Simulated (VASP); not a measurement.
Set up this calculation in VASP 6.6.1, as the native input.

- Task: relaxation of cell and atoms
- Functional: PBEsol
- Potentials or basis: VASP PAW PBE potentials, release 64 (Ba_sv, Ti_sv, O)
- Cutoff: 600 eV
- k mesh: 7 × 7 × 7
- Occupations: fermi-dirac, width 0.05 eV
- Spin: no spin polarisation
- Dipole correction: no
- Further INCAR settings: ALGO = Normal; EDIFF = 1e-07; IBRION = 2; EDIFFG = -0.01; NSW = 60; ISIF = 3

The structure of BaTiO3 lies in POSCAR:

```
BaTiO3
1.0
    3.9998000000      0.0000000000      0.0000000000
    0.0000000000      3.9998000000      0.0000000000
    0.0000000000      0.0000000000      4.0180000000
Ba Ti O
1 1 3
Direct
    0.9955672000      0.9906407400      0.0035034300
    0.5025366900      0.4919233700      0.4687657700
    0.4792189400      0.5143238900      0.0064065200
    0.5027309200      0.0032990000      0.5093824900
    0.0199462600      0.4998130000      0.5399418000
```

The input as run:

INCAR

```
SYSTEM = BaTiO3
PREC     = Accurate       ! precision mode
ENCUT    = 600            ! plane-wave cutoff, eV
EDIFF    = 1E-7           ! SCF threshold, eV
ISMEAR   = -1             ! smearing method
SIGMA    = 0.05           ! smearing width, eV
LREAL    = .False.        ! projectors in reciprocal space
LASPH    = .True.         ! aspherical terms in the spheres
NELM     = 120            ! most SCF steps
ALGO     = Normal         ! electronic algorithm
ISIF     = 3              ! what is computed and relaxed
LWAVE    = .False.        ! write WAVECAR
LCHARG   = .False.        ! write CHGCAR
GGA      = PS             ! functional
IBRION   = 2              ! ionic algorithm
NSW      = 60             ! ionic steps
EDIFFG   = -0.01          ! ionic threshold
GGA_COMPAT= .False.      
NELMIN   = 4
```

KPOINTS

```
regular mesh
0
Gamma
  7 7 7
  0 0 0
```

Potentials or basis: VASP PAW PBE potentials, release 64 (Ba_sv, Ti_sv, O).

Run with:

```console
$ cat potpaw_PBE.64/Ba_sv/POTCAR potpaw_PBE.64/Ti_sv/POTCAR potpaw_PBE.64/O/POTCAR > POTCAR
$ mpirun -np 1 vasp_std > vasp.out
```

It gave:

- Relaxed volume: 12.84 Å³/atom
- Relaxed cell: a = 3.997 Å, b = 4.010 Å, c = 4.005 Å, α = 89.85°, β = 89.87°, γ = 89.86°
- Space group after relaxing (to 0.1 Å): R3m (No. 160)
- Energy gained by relaxing: 38.6 meV/atom
- Ionic steps: 26
- Pressure after relaxing: 0.0 GPa
- Largest force after relaxing: 0.007 eV/Å
- Band gap on the k mesh: 2.31 eV (least direct gap 2.63 eV)

Caveat: the PAW data sets were made with another functional, which shifts forces and pressure a little; spin-orbit coupling is left out, which moves the levels of the heavy elements.

Wall time 83 min on 1 thread of Oxide Virtual Turin-like Processor (shared host), peak memory 0.43 GiB.
